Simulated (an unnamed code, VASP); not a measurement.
## Two plane-wave programs on HfS2

```
S Hf
1.0
     3.56489    0.00000    0.00000
    -1.78244    3.08728    0.00000
     0.00000    0.00000   29.56000
S Hf
2 1
Direct
  0.33333 0.66667 0.23688
  0.66667 0.33333 0.33416
  0.00000 0.00000 0.28552
```

Alike in both runs: functional LDA; k mesh 12 × 12 × 1; occupations gaussian, width 0.03 eV; no spin polarisation.

The unnamed code relaxed the structure, and its values are those at the end. VASP's run is a single point on that final structure, the one shown.

|  | VASP | unnamed code |
| --- | --- | --- |
| version | VASP 6.6.1 | unnamed code |
| potentials or method | VASP PAW LDA potentials, release 64 (S, Hf_pv) | scalar-relativistic, plane waves, PAW |
| plane-wave cutoff (eV) | 400 | 420 |
| valence electrons in the cell | 22 | 38 |

|  | VASP | unnamed code | unnamed code less VASP |
| --- | --- | --- | --- |
| gap on the k mesh at the Fermi level (eV) | 1.01 | 0.98 | -0.022 |
| least direct gap on the mesh (eV) | 1.88 | 1.86 | -0.025 |
| rms of the force components (eV/Å) | 0.016 | 0.000 | -0.0153 |

The unnamed code warns that its potentials were made for another functional, while VASP's fit it. LDA's correlation is that of Perdew and Zunger in VASP and of Perdew and Wang (1992) in the unnamed code. VASP's potentials hold 22 valence electrons a cell and the unnamed code's 38, so a difference there can come from the potentials and not from the codes. The unnamed code's warnings: slab cell height set, structure snapped to symmetry, xc potential rough in thin density.

Neither program's run includes spin-orbit coupling.

Run times:

- unnamed code: 20 s of wall time on 4 threads of an Arm Neoverse V1, started by `dft run input.yaml --threads 4 --pin off --max-ram 11264MiB --backend cpu --events-out ev --progress --plain --runs-dir out`.

Each run was timed once on a shared host, so it is rough. The unnamed code's time covers its whole relaxation, of 5 steps. The unnamed code was a development build.
